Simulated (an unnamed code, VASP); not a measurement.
## Al4B3P in VASP and in the unnamed code

```
CELL_PARAMETERS angstrom
3.02383 0.00000 0.00000
-1.51192 2.61872 0.00000
0.00000 0.00000 24.19594
ATOMIC_POSITIONS crystal
Al 0.66667 0.33333 0.35977
Al 0.00000 0.00000 0.79310
Al 0.00000 0.00000 0.20690
Al 0.00000 0.00000 0.93076
Al 0.00000 0.00000 0.06924
Al 0.33333 0.66667 0.64023
Al 0.33333 0.66667 0.45288
Al 0.66667 0.33333 0.54712
B 0.66667 0.33333 0.86339
B 0.33333 0.66667 0.86145
B 0.33333 0.66667 0.13661
B 0.66667 0.33333 0.13855
B 0.33333 0.66667 0.99952
B 0.66667 0.33333 0.00048
P 0.33333 0.66667 0.28071
P 0.66667 0.33333 0.71929
```

Alike in both runs: task relaxation of cell and atoms; functional PBE; k mesh 12 × 12 × 2; occupations gaussian, width 0.1 eV; no spin polarisation.

|  | VASP | unnamed code |
| --- | --- | --- |
| version | VASP 6.6.1 | unnamed code |
| potentials or method | VASP PAW PBE potentials, release 64 (Al, B, P) | scalar-relativistic, plane waves, PAW |
| plane-wave cutoff (eV) | 600 | 420 |
| valence electrons in the cell | 52 | 52 |

VASP gave:

- gap on the k mesh at the Fermi level, each at its own relaxed structure (eV): none
- relaxed volume (Å³/atom): 11.90
- relaxed length of the cell vector where the two differ most in proportion (Å): 23.818

Question: Estimate the unnamed code's values.

Answer: gap on the k mesh at the Fermi level, each at its own relaxed structure (eV): none; relaxed volume (Å³/atom): 11.91; relaxed length of the cell vector where the two differ most in proportion (Å): 23.823.

A gap of «none» marks a metal or a gap that the smearing closes.

Time and hardware:

- unnamed code: 124 s of wall time on 1 thread of an Arm Neoverse V1, started by `dft run input.yaml --threads 1 --pin off --max-ram 2560MiB --backend cpu --events-out ev --progress --plain --runs-dir out`.

Each time is that of a single run on a host shared with other jobs, which can slow it. The unnamed code's time covers its whole relaxation, of 6 steps. The unnamed code was a development build.
